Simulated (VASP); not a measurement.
# Ti2C (P4/nmm) in VASP: further runs

The runs below take Ti2C through single point, relaxation of cell and atoms, with PBE.

Everything below comes from runs of VASP 6.6.1. Logs are shortened: lines on timing, memory, paths and dates and some standing lists are left out, and cuts for length are marked.

### Step 1. The cell of the first run

It takes space group P4/nmm (No. 129, tetragonal). Conventional cell: a = 3.316 Å, b = 3.316 Å, c = 6.337 Å, α = 90.00°, β = 90.00°, γ = 90.00°. Within 3.1 Å of Ti (site symmetry -4m2) lie 8 Ti at 2.34 to 2.86 Å and 4 C at 2.38 Å. Ti (site symmetry 4mm) has 5 C at 2.30 to 2.43 Å and 8 Ti at 2.86 to 2.88 Å within 3.0 Å. C (site symmetry 4mm) has 9 Ti at 2.30 to 2.43 Å within 3.0 Å.

### Step 2. Single point, PBE

Contents of INCAR:

```
  ALGO = Normal
  EDIFF = 1E-6
  ENCUT = 600
  GGA = PE
  GGA_COMPAT = False
  ISIF = 2
  ISMEAR = 0
  LASPH = True
  LCHARG = True
  LELF = True
  LREAL = False
  LVHAR = True
  LWAVE = False
  NBANDS = 37
  NELM = 120
  PREC = Accurate
  SIGMA = 0.1
```

Contents of KPOINTS:

```
k-points
0
Gamma
  6 6 4
```

Contents of POSCAR:

```
Ti2C
1.0
    3.3160851426      0.0000000000      0.0000000000
    0.0000000000      3.3160851426      0.0000000000
    0.0000000000      0.0000000000      6.3368644111
Ti C
4 2
Direct
    0.0000000000      0.0000000000      0.0000000000
    0.5000000000      0.5000000000      0.0000000000
    0.0000000000      0.5000000000      0.3674393789
    0.5000000000      0.0000000000      0.6325606211
    0.0000000000      0.5000000000      0.7306954649
    0.5000000000      0.0000000000      0.2693045351
```

Potentials or basis: VASP PAW PBE potentials, release 64 (Ti_sv, C).

Run with:

```bash
$ cat potpaw_PBE.64/Ti_sv/POTCAR potpaw_PBE.64/C/POTCAR > POTCAR
$ mpirun -np 1 vasp_std > vasp.out
```

OUTCAR:

```text
EDIFF = 1E-6
   ENCUT = 600
   GGA = PE
   ISIF = 2
   ISMEAR = 0
   LASPH = True
   LREAL = False
   NELM = 120
   PREC = Accurate

 ion  position               nearest neighbor table
   1  0.000  0.000  0.000-   2 2.34   2 2.34   2 2.34   2 2.34   5 2.38   6 2.38   6 2.38   5 2.38
                             3 2.86   4 2.86   3 2.86   4 2.86
   2  0.500  0.500  0.000-   1 2.34   1 2.34   1 2.34   1 2.34   6 2.38   6 2.38   5 2.38   5 2.38
                             3 2.86   3 2.86   4 2.86   4 2.86
   3  0.000  0.500  0.367-   5 2.30   6 2.43   6 2.43   6 2.43   6 2.43   1 2.86   2 2.86   2 2.86
                             1 2.86   4 2.88   4 2.88   4 2.88   4 2.88
   4  0.500  0.000  0.633-   6 2.30   5 2.43   5 2.43   5 2.43   5 2.43   1 2.86   1 2.86   2 2.86
                             2 2.86   3 2.88   3 2.88   3 2.88   3 2.88
   5  0.000  0.500  0.731-   3 2.30   2 2.38   1 2.38   1 2.38   2 2.38   4 2.43   4 2.43   4 2.43
                             4 2.43
   6  0.500  0.000  0.269-   4 2.30   2 2.38   1 2.38   2 2.38   1 2.38   3 2.43   3 2.43   3 2.43
                             3 2.43

  LATTYP: Found a simple tetragonal cell.
 ALAT       =     3.3160851426
 C/A-ratio  =     1.9109474391

  Lattice vectors:

 A1 = (   3.3160851426,   0.0000000000,   0.0000000000)
 A2 = (   0.0000000000,   3.3160851426,   0.0000000000)
 A3 = (   0.0000000000,   0.0000000000,   6.3368644111)

Analysis of symmetry for initial positions (statically):
=====================================================================
 Subroutine PRICEL returns:
 Original cell was already a primitive cell.

 Routine SETGRP: Setting up the symmetry group for a
 simple tetragonal supercell.

 Subroutine GETGRP returns: Found 16 space group operations
 (whereof  8 operations were pure point group operations)
 out of a pool of 16 trial point group operations.

The static configuration has the point symmetry D_2d.
 The point group associated with its full space group is D_4h.

Analysis of symmetry for dynamics (positions and initial velocities):
=====================================================================
 Subroutine PRICEL returns:
 Original cell was already a primitive cell.

 Routine SETGRP: Setting up the symmetry group for a
 simple tetragonal supercell.

 Subroutine GETGRP returns: Found 16 space group operations
 (whereof  8 operations were pure point group operations)
 out of a pool of 16 trial point group operations.

The dynamic configuration has the point symmetry D_2d.
 The point group associated with its full space group is D_4h.

 Subroutine INISYM returns: Found 16 space group operations
 (whereof  8 operations are pure point group operations),
 and found     1 'primitive' translations

----------------------------------------------------------------------------------------

                                     Primitive cell

  volume of cell :      69.6828

  direct lattice vectors                    reciprocal lattice vectors
     3.316085143  0.000000000  0.000000000     0.301560411  0.000000000  0.000000000
     0.000000000  3.316085143  0.000000000     0.000000000  0.301560411  0.000000000
     0.000000000  0.000000000  6.336864411     0.000000000  0.000000000  0.157806753

  length of vectors
     3.316085143  3.316085143  6.336864411     0.301560411  0.301560411  0.157806753

  position of ions in fractional coordinates (direct lattice)
     0.000000000  0.000000000  0.000000000
     0.500000000  0.500000000  0.000000000
     0.000000000  0.500000000  0.367439379
     0.500000000  0.000000000  0.632560621
     0.000000000  0.500000000  0.730695465
     0.500000000  0.000000000  0.269304535

  ion indices of the primitive-cell ions
   primitive index   ion index
                 1           1
                 2           2
                 3           3
                 4           4
                 5           5
                 6           6

----------------------------------------------------------------------------------------

 KPOINTS: k-points

Automatic generation of k-mesh.
 Grid dimensions read from file:
 generate k-points for:    6    6    4

 Generating k-lattice:

  Cartesian coordinates                     Fractional coordinates (reciprocal lattice)
     0.050260069  0.000000000  0.000000000     0.166666667  0.000000000  0.000000000
     0.000000000  0.050260069  0.000000000     0.000000000  0.166666667  0.000000000
     0.000000000  0.000000000  0.039451688     0.000000000  0.000000000  0.250000000

  Length of vectors
     0.050260069  0.050260069  0.039451688

  Shift w.r.t. Gamma in fractional coordinates (k-lattice)
     0.000000000  0.000000000  0.000000000

 Subroutine IBZKPT returns following result:
 ===========================================

 Found     30 irreducible k-points:

 Following reciprocal coordinates:
            Coordinates               Weight
  0.000000  0.000000  0.000000      1.000000
  0.166667  0.000000  0.000000      4.000000
  0.333333  0.000000  0.000000      4.000000
  0.500000  0.000000  0.000000      2.000000
  0.166667  0.166667  0.000000      4.000000
  0.333333  0.166667  0.000000      8.000000
[... 16 lines left out ...]
  0.333333  0.000000  0.500000      4.000000
  0.500000  0.000000  0.500000      2.000000
 [... further k-points ...]
   k-points           NKPTS =     30   k-points in BZ     NKDIM =     30   number of bands    NBANDS=     37
   number of dos      NEDOS =    301   number of ions     NIONS =      6
   total plane-waves  NPLWV =  42336
   dimension x,y,z NGX =    28 NGY =   28 NGZ =   54
   dimension x,y,z NGXF=    56 NGYF=   56 NGZF=  108
   ions per type =               4   2
   NGX,Y,Z   is equivalent  to a cutoff of  14.04, 14.04, 14.17 a.u.
   NGXF,Y,Z  is equivalent  to a cutoff of  28.07, 28.07, 28.33 a.u.
 SYSTEM =  unknown system
   PREC   = accura    normal or accurate (medium, high low for compatibility)
   ISTART =      0    job   : 0-new  1-cont  2-samecut
   ICHARG =      2    charge: 1-file 2-atom 10-const
   ISPIN  =      1    spin polarized calculation?
   LNONCOLLINEAR =      F non collinear calculations
   LSORBIT =      F    spin-orbit coupling
   LASPH  =      T    aspherical Exc in radial PAW
   ENCUT  =  600.0 eV  44.10 Ry    6.64 a.u.   6.62  6.62 12.66*2*pi/ulx,y,z
   NELM   =    120;   NELMIN=  2; NELMDL= -5     # of ELM steps
   EDIFF  = 0.1E-05   stopping-criterion for ELM
   LREAL  =      F    real-space projection
   EDIFFG = 0.1E-04   stopping-criterion for IOM
   NSW    =      0    number of steps for IOM
   IBRION =     -1    ionic relax: 0-MD 1-quasi-New 2-CG
   NFREE  =      0    steps in history (QN), initial steepest desc. (CG)
   ISIF   =      2    stress and relaxation
   ISYM   =      2    0-nonsym 1-usesym 2-fastsym
   POTIM  = 0.5000    time-step for ionic-motion
   TEBEG  =    0.0;   TEEND  =   0.0 temperature during run
   PSTRESS=    0.0 pullay stress
   NELECT =      56.0000    total number of electrons
   NUPDOWN=      -1.0000    fix difference up-down
   EMIN   =  10.00;   EMAX   =-10.00  energy-range for DOS
   EFERMI =   0.00;   METHOD = LEGACY
   ISMEAR =     0;   SIGMA  =   0.10  broadening in eV -4-tet -1-fermi 0-gaus
   EFERMI_NEDOS =   21; number of points for ismear=-14 and -15
   IALGO  =     38    algorithm
   IMIX   =      4    mixing-type and parameters
     AMIX     =   0.40;   BMIX     =  1.00
     AMIX_MAG =   1.60;   BMIX_MAG =  1.00
  volume/ion in A,a.u.               =      11.61        78.37
  Fermi-wavevector in a.u.,A,eV,Ry     =   1.522050  2.876257 31.519749  2.316636
  Thomas-Fermi vector in A             =   2.630682
   LORBIT       =      0    0 simple, 1 ext, 2 COOP (PROOUT), +10 PAW based schemes
   GGA     = PE    functional components
   LHFCALC =     F    Hartree Fock is set to
   AEXX    =    0.0000 exact exchange contribution
   IVDW    =     0    specifies the selected vdW correction
   LEPSILON=     F    determine dielectric tensor
   LRPA    =     F    only Hartree local field effects (RPA)
 non-spin polarized calculation
 Gauss-broadening in eV      SIGMA  =   0.10
  energy-cutoff  :      600.00
  volume of cell :       69.68
 maximum number of plane-waves:      2369
 NGX is ok and might be reduce to    28
   NGX = 13   NGY = 13   NGZ = 25

 number of electron      55.9999991 magnetization

 Free energy of the ion-electron system (eV)
  ---------------------------------------------------
  ext. energy  EPLUGINS =         0.00000000
  ---------------------------------------------------
  free energy    TOTEN  =       -51.34796396 eV

  energy without entropy =      -51.33000611  energy(sigma->0) =      -51.33898504

 E-fermi :   9.8360     XC(G=0): -12.5755

 val. band max:        9.8238660258   @ k =   0.3333   0.0000   0.0000
 cond. band min:       9.8579883497   @ k =   0.5000   0.3333   0.2500
 fundamental gap:      0.0341223239
 Fermi energy:         9.8360059836

 k-point     1 :       0.0000    0.0000    0.0000
  band No.  band energies     occupation
      1     -46.9359      2.00000
      2     -46.8412      2.00000
      3     -46.4579      2.00000
      4     -45.6647      2.00000
      5     -23.3683      2.00000
      6     -23.3683      2.00000
[... 29 lines left out ...]
     36      12.7349      0.00000
     37      13.4430      0.00000

 k-point     2 :       0.1667    0.0000    0.0000
  band No.  band energies     occupation
      1     -46.9268      2.00000
      2     -46.8451      2.00000
      3     -46.4062      2.00000
      4     -45.7188      2.00000
      5     -23.3295      2.00000
      6     -23.2942      2.00000
[... 29 lines left out ...]
     36      13.0428      0.00000
     37      13.2079      0.00000

 k-point     3 :       0.3333    0.0000    0.0000
  band No.  band energies     occupation
      1     -46.9042      2.00000
      2     -46.8574      2.00000
      3     -46.2634      2.00000
      4     -45.8660      2.00000
      5     -23.3620      2.00000
      6     -23.2851      2.00000
[... 29 lines left out ...]
     36      12.7614      0.00000
     37      13.4794      0.00000
[... 761 lines left out ...]
 k-point    23 :       0.3333    0.0000    0.5000
  band No.  band energies     occupation
      1     -46.9021      2.00000
      2     -46.8596      2.00000
      3     -46.2632      2.00000
      4     -45.8660      2.00000
      5     -23.3313      2.00000
      6     -23.3013      2.00000
[... 29 lines left out ...]
     36      12.6796      0.00000
     37      13.0114      0.00000

 k-point    24 :       0.5000    0.0000    0.5000
  band No.  band energies     occupation
      1     -46.8782      2.00000
      2     -46.8782      2.00000
      3     -46.0658      2.00000
      4     -46.0658      2.00000
      5     -23.3394      2.00000
      6     -23.3394      2.00000
[... 29 lines left out ...]
     36      12.2599      0.00000
     37      12.9495      0.00000

 [... further k-points ...]
[... 5 lines left out ...]
  --------------------------------------------------------------------------------------
  -------------------------------------------------------------------------------------
  Total        0.0310185      0.0310185     -0.0066305      0.0000000      0.0000000     -0.0000000
  in kB        0.7131897      0.7131897     -0.1524503      0.0000000      0.0000000     -0.0000000
  external PRESSURE =       0.4246430 kB  Pullay stress =       0.0000000 kB

 VOLUME and BASIS-vectors are now :
 -----------------------------------------------------------------------------
  energy-cutoff  :      600.00
  volume of cell :       69.68
      direct lattice vectors                 reciprocal lattice vectors
     3.316085143  0.000000000  0.000000000     0.301560411  0.000000000  0.000000000
     0.000000000  3.316085143  0.000000000     0.000000000  0.301560411  0.000000000
     0.000000000  0.000000000  6.336864411     0.000000000  0.000000000  0.157806753

 POSITION                                       TOTAL-FORCE (eV/Angst)
 -----------------------------------------------------------------------------------
      0.00000      0.00000      0.00000        -0.000000     -0.000000      0.000000
      1.65804      1.65804      0.00000         0.000000      0.000000      0.000000
      0.00000      1.65804      2.32841        -0.000000      0.000000     -0.005917
      1.65804      0.00000      4.00845         0.000000      0.000000      0.005917
      0.00000      1.65804      4.63032        -0.000000      0.000000      0.006681
      1.65804      0.00000      1.70655        -0.000000     -0.000000     -0.006681
 -----------------------------------------------------------------------------------
    total drift:                                0.000000      0.000000      0.000000

  FREE ENERGIE OF THE ION-ELECTRON SYSTEM (eV)
  ---------------------------------------------------
  free  energy   TOTEN  =       -51.3479639580 eV

  energy  without entropy=      -51.3300061138  energy(sigma->0) =      -51.33898504
```

Run time: 70 s. Hardware: 1 thread of Intel Xeon Platinum 8488C (Sapphire Rapids), shared host; peak memory 0.23 GiB.

Results:

* Free energy: -51.3480 eV
* Pressure: 0.0 GPa
* Largest force: 0.007 eV/Å
* Band gap on the k mesh: zero (band 28 reaches 10.40 eV, above the bottom of band 29 at 9.41 eV)

Forces in eV/Å, atoms in the order of the input:
```
Ti   0.000  0.000  0.000
Ti   0.000  0.000  0.000
Ti   0.000  0.000 -0.006
Ti   0.000  0.000  0.006
C    0.000  0.000  0.007
C    0.000  0.000 -0.007
```

Levels at points of the mesh, in eV from the Fermi level:
| k point | band 26 | band 27 | band 28 | band 29 | band 30 | band 31 |
| --- | --- | --- | --- | --- | --- | --- |
| (0.00, 0.00, 0.00) | -0.84 | -0.50 | -0.50 | 0.75 | 0.79 | 0.79 |
| (0.50, 0.00, 0.00) | -1.08 | 0.05 | 0.05 | 0.97 | 0.97 | 2.02 |
| (0.50, 0.50, 0.00) | -0.98 | -0.30 | -0.30 | -0.04 | -0.04 | 2.64 |
| (0.00, 0.00, 0.50) | -1.04 | -1.04 | -0.65 | 0.15 | 0.84 | 0.84 |
| (0.50, 0.00, 0.50) | -1.05 | 0.56 | 0.56 | 1.03 | 1.03 | 1.74 |
| (0.50, 0.50, 0.50) | -0.99 | -0.67 | -0.67 | -0.43 | -0.43 | 2.63 |

### Step 3. Relaxation of cell and atoms, PBE

This run uses another cell than the first one, of 12.87 Å³/atom, 1.108 times its volume.

Contents of INCAR:

```
ALGO = Normal ; EDIFF = 1E-7
EDIFFG = -0.04 ; ENCUT = 600
GGA = PE ; GGA_COMPAT = F
IBRION = 2 ; ISIF = 3
ISMEAR = 0 ; LASPH = T
LCHARG = F ; LREAL = F
LWAVE = F ; NELM = 120
NELMIN = 4 ; NSW = 90
PREC = Accurate ; SIGMA = 0.1
```

KPOINTS is that of step 2.

Contents of POSCAR:

```
Ti2C
1.0
    3.6988973999      0.0000000000      0.0000000000
    0.0000000000      3.6988973999      0.0000000000
    0.0000000000      0.0000000000      5.6437835828
Ti C
4 2
Direct
    0.0000000000      0.0000000000      0.0000000000
    0.5000000000      0.5000000000      0.0000000000
    0.0000000000      0.5000000000      0.2700000000
    0.5000000000      0.0000000000      0.7300000000
    0.0000000000      0.5000000000      0.7000000000
    0.5000000000      0.0000000000      0.3000000000
```

Potentials or basis: VASP PAW PBE potentials, release 64 (Ti_sv, C).

Run with:

```bash
$ cat potpaw_PBE.64/Ti_sv/POTCAR potpaw_PBE.64/C/POTCAR > POTCAR
$ mpirun -np 1 vasp_std > vasp.out
```

Wall time 12 min (1 thread of Intel Xeon Platinum 8488C (Sapphire Rapids), shared host); peak memory 0.25 GiB.

It converged, with:

| Quantity | Value |
| --- | --- |
| Free energy | -51.3538 eV |
| Relaxed volume | 11.62 Å³/atom |
| Relaxed cell | a = 3.317 Å, b = 3.317 Å, c = 6.334 Å, α = 90.00°, β = 90.00°, γ = 90.00° |
| Space group after relaxing (to 0.05 Å) | P4/nmm (No. 129) |
| Energy gained by relaxing | 1319.0 meV/atom |
| Ionic steps | 12 |
| Pressure after relaxing | 0.0 GPa |
| Largest force after relaxing | 0.029 eV/Å |
| Band gap on the k mesh | zero (band 28 reaches 10.39 eV, above the bottom of band 29 at 9.41 eV) |

Forces on the atoms (eV/Å):
```
Ti   0.000  0.000  0.000
Ti   0.000  0.000  0.000
Ti   0.000  0.000  0.017
Ti   0.000  0.000 -0.017
C    0.000  0.000 -0.029
C    0.000  0.000  0.029
```

Stress tensor (GPa, compression positive):
```
-0.03  0.00  0.00
 0.00 -0.03  0.00
 0.00  0.00  0.05
```

The path:
| step | energy change (eV) | largest force (eV/Å) | pressure (GPa) | volume (Å³) |
| --- | --- | --- | --- | --- |
| 1 | 0.0000 | 9.0618 | 6.82 | 77.22 |
| 2 | -5.9557 | 1.9674 | -18.69 | 83.35 |
| 3 | -6.1189 | 1.0049 | -20.61 | 84.22 |
| 4 | -7.1885 | 3.6486 | 18.41 | 65.06 |
| 5 | -7.5966 | 1.7482 | 0.50 | 70.71 |
| 6 | -7.8856 | 0.3113 | 2.70 | 68.67 |
| 7 | -7.8966 | 0.4454 | 1.98 | 69.01 |
| 8 | -7.9098 | 0.0685 | -1.74 | 70.37 |
| 9 | -7.9111 | 0.1490 | -0.90 | 70.05 |
| 10 | -7.9137 | 0.0491 | 0.17 | 69.67 |
| 11 | -7.9138 | 0.0554 | 0.04 | 69.72 |
| 12 | -7.9141 | 0.0291 | 0.00 | 69.71 |

Final structure:
```
Ti C
1.0
     3.31744    0.00000    0.00000
     0.00000    3.31744    0.00000
     0.00000    0.00000    6.33407
Ti C
4 2
Direct
  0.00000 0.00000 0.00000
  0.50000 0.50000 0.00000
  0.00000 0.50000 0.36728
  0.50000 0.00000 0.63272
  0.00000 0.50000 0.73128
  0.50000 0.00000 0.26872
```

Levels at points of the mesh, in eV from the Fermi level:
| k point | band 25 | band 26 | band 27 | band 28 | band 29 | band 30 | band 31 | band 32 |
| --- | --- | --- | --- | --- | --- | --- | --- | --- |
| (0.00, 0.00, 0.00) | -1.63 | -0.82 | -0.51 | -0.51 | 0.75 | 0.79 | 0.79 | 1.25 |
| (0.50, 0.00, 0.00) | -1.08 | -1.08 | 0.05 | 0.05 | 0.96 | 0.96 | 2.02 | 2.02 |
| (0.50, 0.50, 0.00) | -0.98 | -0.98 | -0.29 | -0.29 | -0.04 | -0.04 | 2.63 | 2.73 |
| (0.00, 0.00, 0.50) | -1.37 | -1.04 | -1.04 | -0.63 | 0.15 | 0.84 | 0.84 | 1.19 |
| (0.50, 0.00, 0.50) | -1.05 | -1.05 | 0.56 | 0.56 | 1.03 | 1.03 | 1.74 | 1.74 |
| (0.50, 0.50, 0.50) | -0.99 | -0.99 | -0.67 | -0.67 | -0.42 | -0.42 | 2.63 | 2.63 |
